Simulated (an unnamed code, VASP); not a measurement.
TiS2 in VASP and in the unnamed code

```xyz
3
Lattice="3.3198 0.0000 0.0000 -1.6599 2.8751 0.0000 0.0000 0.0000 29.5200" Properties=species:S:1:pos:R:3 pbc="T T T"
S     0.0000    1.9167    7.0147
S     1.6599    0.9584    9.8453
Ti    0.0000    0.0000    8.4300
```

Alike in both runs: functional LDA; k mesh 12 × 12 × 1; occupations gaussian, width 0.08 eV; no spin polarisation.

The unnamed code relaxed the structure, and its values are those at the end. VASP's run is a single point on that final structure, the one shown.

```csv
,VASP,unnamed code
version,VASP 6.6.1,unnamed code
potentials or method,"VASP PAW LDA potentials, release 64 (S, Ti_sv)","scalar-relativistic, plane waves, PAW"
plane-wave cutoff (eV),400,420
valence electrons in the cell,24,24
```

VASP gave:

```
gap on the k mesh at the Fermi level (eV) : none
rms of the force components (eV/Å)        : 0.014
```

Q: Estimate the unnamed code's values.

A: gap on the k mesh at the Fermi level (eV): none; rms of the force components (eV/Å): 0.001.

LDA's correlation is that of Perdew and Zunger in VASP and of Perdew and Wang (1992) in the unnamed code. A gap of «none» marks a metal or a gap that the smearing closes. The unnamed code's warnings: slab cell height set, structure snapped to symmetry, xc potential rough in thin density.

How long it took:

|  | VASP | unnamed code |
| --- | --- | --- |
| wall time | not given | 42 s |
| run on | 1 core | 2 threads |
| processor | Intel Xeon 8259CL | Arm Neoverse N1 |
| launch command | `mpirun -np 1 vasp_std > vasp.out` | `dft run input.yaml --threads 2 --pin off --max-ram 5120MiB --backend cpu --events-out ev --progress --plain --runs-dir out` |

Each time is that of a single run on a host shared with other jobs, which can slow it. The unnamed code's time covers its whole relaxation, of 5 steps. The unnamed code was a development build.
